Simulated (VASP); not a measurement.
Set up this calculation in VASP 6.6.1, as the native input.

- Task: single point
- Functional: PBE
- Dispersion: D3(BJ)
- Potentials or basis: VASP PAW PBE potentials, release 64 (W_sv, Se)
- Cutoff: 520 eV
- k mesh: 9 × 9 × 4
- Occupations: gaussian, width 0.05 eV
- Spin: no spin polarisation
- Dipole correction: no
- Further INCAR settings: ALGO = Normal; EDIFF = 1e-06; NBANDS = 20

The structure of WSe2 lies in POSCAR:

```
WSe2
1.0
    3.8473976289      0.0000000000      0.0000000000
   -1.9236988145      2.4800386643      0.0000000000
    0.0000000000      0.0000000000      6.6784566964
W Se
1 2
Direct
    0.0000000000      0.0000000000      0.0000000000
    0.3333333333      0.6666666667      0.2405528385
    0.3333333333      0.6666666667      0.7594471615
```

This cell differs from its parent crystal: strain +e along x and -e along y +0.1500, strain +e along z and -e/2 along x and y -0.0467.

One way to write it, as run:

INCAR

```
PREC = Accurate ; ENCUT = 520
EDIFF = 1E-6 ; ISMEAR = 0
SIGMA = 0.05 ; LREAL = False
LASPH = True ; NELM = 80
ALGO = Normal ; ISIF = 2
LWAVE = False ; LCHARG = False
GGA = PE ; IVDW = 12
NBANDS = 20
```

KPOINTS

```
regular mesh
0
Gamma
  9 9 4
```

Potentials or basis: VASP PAW PBE potentials, release 64 (W_sv, Se).

The run is started by

```bash
$ cat potpaw_PBE.64/W_sv/POTCAR potpaw_PBE.64/Se/POTCAR > POTCAR
$ mpirun -np 1 vasp_std > vasp.out
```

It gave:

```
Pressure                   : 9.8 GPa
Largest force              : 4.387 eV/Å
Band gap on the k mesh     : 0.37 eV (least direct gap 0.88 eV)
Dispersion energy per atom : -0.442 eV
```

Caveat: the cell differs from its parent crystal (strain +e along x and -e along y +0.1500, strain +e along z and -e/2 along x and y -0.0467); the stress differs along the axes, from -8 to 25 GPa; spin-orbit coupling is left out, which moves the levels of the heavy elements; forces of over 1 eV/Å act on the atoms, so gaps and moduli don't describe the material at rest.

Wall time 62 s on 1 thread of AMD EPYC 7R13 Processor (Zen 3), on a shared host, peak memory 0.22 GiB.
